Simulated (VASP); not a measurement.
Crystal: MnZn3.

```
Mn Zn
1.0
     3.91080    0.00000    0.00000
     0.00000    3.91080    0.00000
     0.00000    0.00000    3.91080
Mn Zn
1 3
Direct
  0.00000 0.00000 0.00000
  0.00000 0.50000 0.50000
  0.50000 0.00000 0.50000
  0.50000 0.50000 0.00000
```

```yaml
Program: VASP 6.6.1
Task: relaxation of cell and atoms
Functional: LDA
Potentials_or_basis: VASP PAW LDA potentials, release 64 (Mn_pv, Zn)
Cutoff: 600 eV
k_mesh: 9 × 9 × 9
Occupations: fermi-dirac, width 0.05 eV
Spin: collinear spin, ferromagnetic start
Starting_moments: "[4.0, 0.0, 0.0, 0.0] μB"
```

At the start: pressure -16.0 GPa; volume 14.95 Å³/atom.

Q: Where does the relaxation end?

A: Over 5 steps the energy falls by 163.7 meV/atom and the volume is 12.26 Å³/atom (-18.0 %); space group Pm-3m (No. 221, to 0.1 Å) before and after; moment 1.61 μB per cell.

Step by step:
```
step  energy change (eV)  largest force (eV/Å)  pressure (GPa)  volume (Å³)
   1              0.0000                0.0000          -15.99        59.81
   2             -0.6409                0.0000            3.72        47.80
   3             -0.6546                0.0000           -0.19        49.06
   4             -0.6544                0.0000            0.35        48.85
   5             -0.6546                0.0000            0.02        49.04
```

Final structure:
```yaml
crystal:
  lattice:
    - [3.66027, 0.00000, 0.00000]
    - [0.00000, 3.66027, 0.00000]
    - [0.00000, 0.00000, 3.66027]
  atoms:
    - { symbol: Mn, position: [0.00000, 0.00000, 0.00000] }
    - { symbol: Zn, position: [0.00000, 0.50000, 0.50000] }
    - { symbol: Zn, position: [0.50000, 0.00000, 0.50000] }
    - { symbol: Zn, position: [0.50000, 0.50000, 0.00000] }
```

Caveat: the volume moved by over 15 % at a fixed basis, so the end points are rough.

The LDA cell relaxation behind this (4 atoms in its input) took 9.9 min (wall time) on one MPI rank of Intel Xeon 8259CL. The command was `mpirun -np 1 vasp_std > vasp.out`. The host was shared, so the time is rough.
